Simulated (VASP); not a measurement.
# NaI in VASP: further runs, part 2 of 2

VASP 6.6.1. Earlier steps stand in the parts before.

## 4. Single point, r2SCAN

This run uses another cell than the first one, of 41.03 Å³/atom.

Contents of POSCAR:

```
NaI
1.0
    5.4164912224      0.0000000000      0.0000000000
   -2.7082456112      4.6908189980      0.0000000000
    0.0000000000      0.0000000000      6.4591494862
Na I
2 2
Direct
    0.3333333333      0.6666666667     -0.0625515885
    0.6666666667      0.3333333333      0.4374484115
    0.3333333333      0.6666666667      0.4375515885
    0.6666666667      0.3333333333      0.9375515885
```

Contents of INCAR.step1:

```
PREC = Accurate ; ENCUT = 520
ISMEAR = 0 ; SIGMA = 0.01
LREAL = F ; LASPH = T
NELM = 60 ; NBANDS = 22
GGA = PE ; ALGO = Normal
EDIFF = 1E-4 ; LWAVE = T
LCHARG = F
```

Contents of INCAR.step2:

```
PREC = Accurate ; ENCUT = 520
EDIFF = 1E-7 ; ISMEAR = 0
SIGMA = 0.01 ; LREAL = F
LASPH = T ; NELM = 60
ALGO = Normal ; ISIF = 2
LWAVE = F ; LCHARG = T
METAGGA = R2SCAN ; LMIXTAU = T
LELF = T ; LVHAR = T
NBANDS = 22 ; ISTART = 1
```

Contents of KPOINTS:

```
Automatic mesh
0
Gamma
  6 6 4
```

Potentials or basis: VASP PAW PBE potentials, release 64 (Na_pv, I).

On the command line:

```console
> cat potpaw_PBE.64/Na_pv/POTCAR potpaw_PBE.64/I/POTCAR > POTCAR
> cp INCAR.step1 INCAR
> mpirun -np 1 vasp_std > vasp.out
> cp INCAR.step2 INCAR
> mpirun -np 1 vasp_std > vasp.out
```

OUTCAR:

```text
PREC = Accurate
   ENCUT = 520
   EDIFF = 1E-7
   ISMEAR = 0
   LREAL = F
   LASPH = T
   NELM = 60
   ISIF = 2
   METAGGA = R2SCAN
   ISTART = 1

 ion  position               nearest neighbor table
   1  0.333  0.667  0.937-   4 3.13   4 3.13   4 3.13
   2  0.667  0.333  0.437-   3 3.13   3 3.13   3 3.13
   3  0.333  0.667  0.438-   2 3.13   2 3.13   2 3.13
   4  0.667  0.333  0.938-   1 3.13   1 3.13   1 3.13

  LATTYP: Found a hexagonal cell.
 ALAT       =     5.4164912224
 C/A-ratio  =     1.1924969913

  Lattice vectors:

 A1 = (   5.4164912224,   0.0000000000,   0.0000000000)
 A2 = (  -2.7082456112,   4.6908189980,   0.0000000000)
 A3 = (   0.0000000000,   0.0000000000,   6.4591494862)

Analysis of symmetry for initial positions (statically):
=====================================================================
 Subroutine PRICEL returns:
 Original cell was already a primitive cell.

 Routine SETGRP: Setting up the symmetry group for a
 hexagonal supercell.

 Subroutine GETGRP returns: Found 12 space group operations
 (whereof  6 operations were pure point group operations)
 out of a pool of 24 trial point group operations.

The static configuration has the point symmetry C_3v.
 The point group associated with its full space group is C_6v.

Analysis of symmetry for dynamics (positions and initial velocities):
=====================================================================
 Subroutine PRICEL returns:
 Original cell was already a primitive cell.

 Routine SETGRP: Setting up the symmetry group for a
 hexagonal supercell.

 Subroutine GETGRP returns: Found 12 space group operations
 (whereof  6 operations were pure point group operations)
 out of a pool of 24 trial point group operations.

The dynamic configuration has the point symmetry C_3v.
 The point group associated with its full space group is C_6v.

 Subroutine INISYM returns: Found 12 space group operations
 (whereof  6 operations are pure point group operations),
 and found     1 'primitive' translations

----------------------------------------------------------------------------------------

                                     Primitive cell

  volume of cell :     164.1126

  direct lattice vectors                    reciprocal lattice vectors
     5.416491222  0.000000000  0.000000000     0.184621364  0.106591194  0.000000000
    -2.708245611  4.690818998  0.000000000     0.000000000  0.213182389  0.000000000
     0.000000000  0.000000000  6.459149486     0.000000000  0.000000000  0.154819145

  length of vectors
     5.416491222  5.416491222  6.459149486     0.213182389  0.213182389  0.154819145

  position of ions in fractional coordinates (direct lattice)
     0.333333333  0.666666667  0.937448412
     0.666666667  0.333333333  0.437448412
     0.333333333  0.666666667  0.437551588
     0.666666667  0.333333333  0.937551588

  ion indices of the primitive-cell ions
   primitive index   ion index
                 1           1
                 2           2
                 3           3
                 4           4

----------------------------------------------------------------------------------------

 KPOINTS: Automatic mesh

Automatic generation of k-mesh.
 Grid dimensions read from file:
 generate k-points for:    6    6    4

 Generating k-lattice:

  Cartesian coordinates                     Fractional coordinates (reciprocal lattice)
     0.030770227  0.017765199  0.000000000     0.166666667  0.000000000  0.000000000
     0.000000000  0.035530398  0.000000000     0.000000000  0.166666667  0.000000000
     0.000000000  0.000000000  0.038704786     0.000000000  0.000000000  0.250000000

  Length of vectors
     0.035530398  0.035530398  0.038704786

  Shift w.r.t. Gamma in fractional coordinates (k-lattice)
     0.000000000  0.000000000  0.000000000

 Subroutine IBZKPT returns following result:
 ===========================================

 Found     21 irreducible k-points:

 Following reciprocal coordinates:
            Coordinates               Weight
  0.000000  0.000000  0.000000      1.000000
  0.166667  0.000000  0.000000      6.000000
  0.333333  0.000000  0.000000      6.000000
  0.500000  0.000000  0.000000      3.000000
  0.166667  0.166667  0.000000      6.000000
  0.333333  0.166667  0.000000     12.000000
[... 13 lines left out ...]
  0.333333  0.166667  0.500000     12.000000
  0.333333  0.333333  0.500000      2.000000
   k-points           NKPTS =     21   k-points in BZ     NKDIM =     21   number of bands    NBANDS=     22
   number of dos      NEDOS =    301   number of ions     NIONS =      4
   total plane-waves  NPLWV =  76800
   dimension x,y,z NGX =    40 NGY =   40 NGZ =   48
   dimension x,y,z NGXF=    80 NGYF=   80 NGZF=   96
   ions per type =               2   2
   NGX,Y,Z   is equivalent  to a cutoff of  12.28, 12.28, 12.35 a.u.
   NGXF,Y,Z  is equivalent  to a cutoff of  24.55, 24.55, 24.71 a.u.
 SYSTEM =  unknown system
   PREC   = accura    normal or accurate (medium, high low for compatibility)
   ISTART =      1    job   : 0-new  1-cont  2-samecut
   ICHARG =      0    charge: 1-file 2-atom 10-const
   ISPIN  =      1    spin polarized calculation?
   LNONCOLLINEAR =      F non collinear calculations
   LSORBIT =      F    spin-orbit coupling
   LASPH  =      T    aspherical Exc in radial PAW
   ENCUT  =  520.0 eV  38.22 Ry    6.18 a.u.  10.07 10.07 12.01*2*pi/ulx,y,z
   NELM   =     60;   NELMIN=  2; NELMDL=  0     # of ELM steps
   EDIFF  = 0.1E-06   stopping-criterion for ELM
   LREAL  =      F    real-space projection
   EDIFFG = 0.1E-05   stopping-criterion for IOM
   NSW    =      0    number of steps for IOM
   IBRION =     -1    ionic relax: 0-MD 1-quasi-New 2-CG
   NFREE  =      0    steps in history (QN), initial steepest desc. (CG)
   ISIF   =      2    stress and relaxation
   ISYM   =      2    0-nonsym 1-usesym 2-fastsym
   POTIM  = 0.5000    time-step for ionic-motion
   TEBEG  =    0.0;   TEEND  =   0.0 temperature during run
   PSTRESS=    0.0 pullay stress
   NELECT =      28.0000    total number of electrons
   NUPDOWN=      -1.0000    fix difference up-down
   EMIN   =  10.00;   EMAX   =-10.00  energy-range for DOS
   EFERMI =   0.00;   METHOD = LEGACY
   ISMEAR =     0;   SIGMA  =   0.01  broadening in eV -4-tet -1-fermi 0-gaus
   EFERMI_NEDOS =   21; number of points for ismear=-14 and -15
   IALGO  =     38    algorithm
   IMIX   =      4    mixing-type and parameters
     AMIX     =   0.40;   BMIX     =  1.00
     AMIX_MAG =   1.60;   BMIX_MAG =  1.00
  volume/ion in A,a.u.               =      41.03       276.87
  Fermi-wavevector in a.u.,A,eV,Ry     =   0.907988  1.715849 11.217220  0.824442
  Thomas-Fermi vector in A             =   2.031861
   LORBIT       =      0    0 simple, 1 ext, 2 COOP (PROOUT), +10 PAW based schemes
   METAGGA = R2SCAN    functional components
   LHFCALC =     F    Hartree Fock is set to
   AEXX    =    0.0000 exact exchange contribution
   IVDW    =     0    specifies the selected vdW correction
   LEPSILON=     F    determine dielectric tensor
   LRPA    =     F    only Hartree local field effects (RPA)
 non-spin polarized calculation
 Gauss-broadening in eV      SIGMA  =   0.01
  energy-cutoff  :      520.00
  volume of cell :      164.11
 maximum number of plane-waves:      4464
   NGX = 21   NGY = 21   NGZ = 25

 number of electron      28.0000001 magnetization

 Free energy of the ion-electron system (eV)
  ---------------------------------------------------
  ext. energy  EPLUGINS =         0.00000000
  ---------------------------------------------------
  free energy    TOTEN  =       -61.96430573 eV

  energy without entropy =      -61.96430573  energy(sigma->0) =      -61.96430573

 E-fermi :  -0.5936     XC(G=0):  -7.1174

 val. band max:       -0.6555743704   @ k =   0.0000   0.0000   0.0000
 cond. band min:       3.5352174842   @ k =   0.0000   0.0000   0.0000
 fundamental gap:      4.1907918546
 Fermi energy:        -0.5935977039

 k-point     1 :       0.0000    0.0000    0.0000
  band No.  band energies     occupation
      1     -23.9381      2.00000
      2     -23.9380      2.00000
      3     -23.9367      2.00000
      4     -23.9365      2.00000
      5     -23.9356      2.00000
      6     -23.9319      2.00000
[... 499 lines left out ...]
      6     -23.9330      2.00000
[... 14 lines left out ...]
     21       8.4775      0.00000
     22       8.4775      0.00000

------------------------ aborting loop because EDIFF is reached ----------------------------------------

  FORCE on cell =-STRESS in cart. coord.  units (eV):
  Direction    XX          YY          ZZ          XY          YZ          ZX
  --------------------------------------------------------------------------------------
  -------------------------------------------------------------------------------------
  Total       -0.0558315     -0.0558315     -0.0838516      0.0000000      0.0000000      0.0000000
  in kB       -0.5450648     -0.5450648     -0.8186154      0.0000000      0.0000000      0.0000000
  external PRESSURE =      -0.6362483 kB  Pullay stress =       0.0000000 kB

 VOLUME and BASIS-vectors are now :
 -----------------------------------------------------------------------------
  energy-cutoff  :      520.00
  volume of cell :      164.11
      direct lattice vectors                 reciprocal lattice vectors
     5.416491222  0.000000000  0.000000000     0.184621364  0.106591194  0.000000000
    -2.708245611  4.690818998  0.000000000     0.000000000  0.213182389  0.000000000
     0.000000000  0.000000000  6.459149486     0.000000000  0.000000000  0.154819145

 POSITION                                       TOTAL-FORCE (eV/Angst)
 -----------------------------------------------------------------------------------
     -0.00000      3.12721      6.05512        -0.000000      0.000000      0.000668
      2.70825      1.56361      2.82554         0.000000     -0.000000      0.000668
     -0.00000      3.12721      2.82621        -0.000000     -0.000000     -0.000668
      2.70825      1.56361      6.05579        -0.000000      0.000000     -0.000668
 -----------------------------------------------------------------------------------
    total drift:                               -0.000000      0.000000      0.000291

  FREE ENERGIE OF THE ION-ELECTRON SYSTEM (eV)
  ---------------------------------------------------
  free  energy   TOTEN  =       -61.9643057269 eV

  energy  without entropy=      -61.9643057269  energy(sigma->0) =      -61.96430573
```

It took 9.3 min on 1 thread of Intel Xeon 8259CL, shared host; peak memory 0.32 GiB.

Results:

| Property | Result |
| --- | --- |
| Free energy | -61.9643 eV |
| Pressure | -0.1 GPa |
| Band gap on the k mesh | 4.19 eV |

Levels at points of the mesh, in eV from the valence-band top:
```tsv
k point	band 10	band 11	band 12	band 13	band 14	band 15	band 16	band 17	band 18	band 19
(0.00, 0.00, 0.00)	-0.94	-0.94	-0.39	-0.39	0.00	4.19	5.41	7.38	7.38	8.34
(0.50, 0.00, 0.00)	-1.20	-1.18	-0.96	-0.64	-0.31	5.56	6.19	6.97	7.47	7.48
(0.00, 0.00, 0.50)	-1.08	-0.68	-0.68	-0.68	-0.68	5.68	5.68	7.24	7.24	7.24
(0.50, 0.00, 0.50)	-1.80	-0.80	-0.80	-0.30	-0.30	5.87	5.87	7.75	7.75	8.82
```

Caveat: the structure was generated, so it needn't be the stable form of NaI; the PAW data sets were made with another functional, which shifts forces and pressure a little; spin-orbit coupling is left out, which moves the levels of the heavy elements. A k mesh can miss the band edges.

## 5. Single point, PBE (shear xy strain -1.5%)

Contents of INCAR:

```
ALGO     = Normal         # electronic algorithm
EDIFF    = 1E-6           # SCF threshold, eV
ENCUT    = 520            # plane-wave cutoff, eV
GGA      = PE             # functional
ISIF     = 2              # what is computed and relaxed
ISMEAR   = -1             # smearing method
LASPH    = True           # aspherical terms in the spheres
LCHARG   = False          # write CHGCAR
LREAL    = False          # projectors in reciprocal space
LWAVE    = False          # write WAVECAR
NBANDS   = 22             # bands
NELM     = 60             # most SCF steps
PREC     = Accurate       # precision mode
SIGMA    = 0.02           # smearing width, eV
```

Contents of KPOINTS:

```
k-points
0
Gamma
  6 6 4
```

Contents of POSCAR:

```
NaI
1.0
    5.4164912224     -0.0406236841      0.0000000000
   -2.7434267537      4.7111308400      0.0000000000
    0.0000000000      0.0000000000      6.4591494862
Na I
2 2
Direct
    0.3351053003      0.6666945346     -0.0625030748
    0.6648946997      0.3333054654      0.4374969252
    0.3359675478      0.6667208386      0.4375030748
    0.6640324522      0.3332791614      0.9375030748
```

On the command line:

```console
> cat potpaw_PBE.64/Na_pv/POTCAR potpaw_PBE.64/I/POTCAR > POTCAR
> mpirun -np 1 vasp_std > vasp.out
```

Run time: 5.5 min. Hardware: 1 thread of Intel Xeon 8259CL, shared host; peak memory 0.38 GiB.

The run converged. Its results:

| Quantity | Value |
| --- | --- |
| Free energy | -10.6643 eV |
| Pressure | 0.4 GPa |
| Band gap on the k mesh | 3.56 eV |

Forces on the atoms (eV/Å):
```
Na  -0.002  0.000  0.000
Na   0.002  0.000  0.000
I    0.000  0.000  0.000
I    0.000  0.000  0.000
```

Levels at points of the mesh, in eV from the valence-band top:
```
           k point  band 12  band 13  band 14  band 15  band 16  band 17
(0.00, 0.00, 0.00)    -0.37    -0.36     0.00     3.56     4.71     6.76
(0.50, 0.00, 0.00)    -0.96    -0.62    -0.31     5.01     5.43     6.50
(0.00, 0.50, 0.00)    -0.97    -0.63    -0.30     5.04     5.45     6.53
(0.50, 0.50, 0.00)    -0.98    -0.64    -0.29     5.06     5.47     6.57
(0.00, 0.00, 0.50)    -0.67    -0.64    -0.64     5.10     5.10     6.65
(0.50, 0.00, 0.50)    -0.80    -0.30    -0.30     5.37     5.37     7.06
(0.00, 0.50, 0.50)    -0.78    -0.29    -0.29     5.36     5.36     7.06
(0.50, 0.50, 0.50)    -0.76    -0.28    -0.28     5.36     5.36     7.06
```

Caveat: the cell differs from its parent crystal (shear xy strain -1.5%); the structure was generated, so it needn't be the stable form of NaI; spin-orbit coupling is left out, which moves the levels of the heavy elements. A k mesh can miss the band edges.

## 6. Overview

```csv
level,cell,smearing,gap on the mesh (eV),pressure (GPa)
r2SCAN,"a = 5.146, b = 5.146, c = 6.621 Å, angles 90.0, 90.0, 120.0°, 4 atoms, atomic positions A",gaussian 0.01 eV,4.24,1.3
r2SCAN,"a = 5.281, b = 5.281, c = 6.298 Å, angles 90.0, 90.0, 120.0°, 4 atoms, atomic positions A",gaussian 0.01 eV,4.30,1.1
r2SCAN,"a = 5.416, b = 5.416, c = 6.459 Å, angles 90.0, 90.0, 120.0°, 4 atoms, atomic positions A",gaussian 0.01 eV,4.19,-0.1
PBE,"a = 5.417, b = 5.452, c = 6.459 Å, angles 90.0, 90.0, 120.6°, 4 atoms, atomic positions B",fermi-dirac 0.02 eV,3.56,0.4
```

Alike in all rows: task single point; potentials or basis VASP PAW PBE potentials, release 64 (Na_pv, I); no spin polarisation; k mesh 6 × 6 × 4; cutoff (eV) 520.

Caveats: the structure was generated, so it needn't be the stable form of NaI; spin-orbit coupling is left out, which moves the levels of the heavy elements; the PAW data sets were made with another functional, which shifts forces and pressure a little (at least some runs).

Absolute energies hang on the potentials; compare differences alone.
